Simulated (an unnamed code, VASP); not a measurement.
# One calculation of Hf4N2O, two programs

INCAR

```
SYSTEM = Hf4N2O
PREC = Accurate ; ENCUT = 600
EDIFF = 1E-6 ; ISMEAR = 0
SIGMA = 0.2 ; LREAL = .FALSE.
LASPH = .TRUE. ; NELM = 60
ALGO = Normal ; ISIF = 3
LWAVE = .FALSE. ; LCHARG = .FALSE.
GGA = PE ; IBRION = 2
NSW = 36 ; EDIFFG = -0.08
```

File KPOINTS:

```
regular mesh
0
G
  6 6 2
  0 0 0
```

POSCAR

```
Hf4N2O
1.0
    3.2800000000      0.0000000000      0.0000000000
   -1.6400000000      2.8405633200      0.0000000000
    0.0000000000      0.0000000000     11.0500000000
Hf N O
4 2 1
Direct
    0.6666666700      0.3333333300      0.8750000000
    0.6666666700      0.3333333300      0.3750000000
    0.3333333300      0.6666666700      0.1250000000
    0.3333333300      0.6666666700      0.6250000000
    0.0000000000      0.0000000000      0.7500000000
    0.0000000000      0.0000000000      0.2500000000
    0.0000000000      0.0000000000      0.0000000000
```

Input for the unnamed code:

```yaml
crystal:
  lattice:
    - [3.28, 0.0, 0.0]
    - [-1.64, 2.84056332, 0.0]
    - [0.0, 0.0, 11.05]
  atoms:
    - { symbol: Hf, position: [0.66666667, 0.33333333, 0.875] }
    - { symbol: Hf, position: [0.66666667, 0.33333333, 0.375] }
    - { symbol: Hf, position: [0.33333333, 0.66666667, 0.125] }
    - { symbol: Hf, position: [0.33333333, 0.66666667, 0.625] }
    - { symbol: "N", position: [0.0, 0.0, 0.75] }
    - { symbol: "N", position: [0.0, 0.0, 0.25] }
    - { symbol: O, position: [0.0, 0.0, 0.0] }
basis:
  ecutwfc: 420
kpoints:
  mp_grid: { grid: [6, 6, 2] }
hamiltonian:
  xc: pbe
scf:
  occupations: { method: gaussian, width: 0.2 }
  lower_state_search: "off"
output:
  forces: true
  stress: true
  eigenvalues: true
relax:
  adjacent_minimum: "off"
  f_tol: 0.08
  max_steps: 16
  cell: { stress_tol: 0.8 }
```

Alike in both runs: task relaxation of cell and atoms; functional PBE; k mesh 6 × 6 × 2; occupations gaussian, width 0.2 eV; no spin polarisation.

|  | VASP | unnamed code |
| --- | --- | --- |
| version | VASP 6.6.1 | unnamed code |
| potentials or method | VASP PAW PBE potentials, release 64 (Hf_pv, N, O) | scalar-relativistic, plane waves, PAW |
| plane-wave cutoff (eV) | 600 | 420 |
| valence electrons in the cell | 56 | 120 |

The unnamed code gave:

| Quantity | Value |
| --- | --- |
| gap on the k mesh at the Fermi level, each at its own relaxed structure (eV) | none |
| relaxed volume (Å³/atom) | 13.51 |
| relaxed length of the cell vector where the two differ most in proportion (Å) | 3.183 |

Problem. Estimate VASP's values.

Solution. gap on the k mesh at the Fermi level, each at its own relaxed structure (eV): none; relaxed volume (Å³/atom): 13.37; relaxed length of the cell vector where the two differ most in proportion (Å): 3.171.

A gap of «none» marks a metal or a gap that the smearing closes. VASP's potentials hold 56 valence electrons a cell and the unnamed code's 120, so a difference there can come from the potentials and not from the codes.

The k mesh is coarse, so the values compare programs but aren't converged. Spin-orbit coupling is off throughout.

How long it took:

|  | unnamed code | VASP |
| --- | --- | --- |
| wall time | 53 s | not given |
| run on | 1 thread | 1 core |
| processor | Arm Neoverse V1 | Intel Xeon 6975P-C (Granite Rapids) |
| launch command | `dft run input.yaml --threads 1 --pin off --max-ram 2560MiB --backend cpu --events-out ev --progress --plain --runs-dir out` | `mpirun -np 1 vasp_std > vasp.out` |

Each time is that of a single run on a host shared with other jobs, which can slow it. The unnamed code's time covers its whole relaxation, of 6 steps. The unnamed code was a development build.
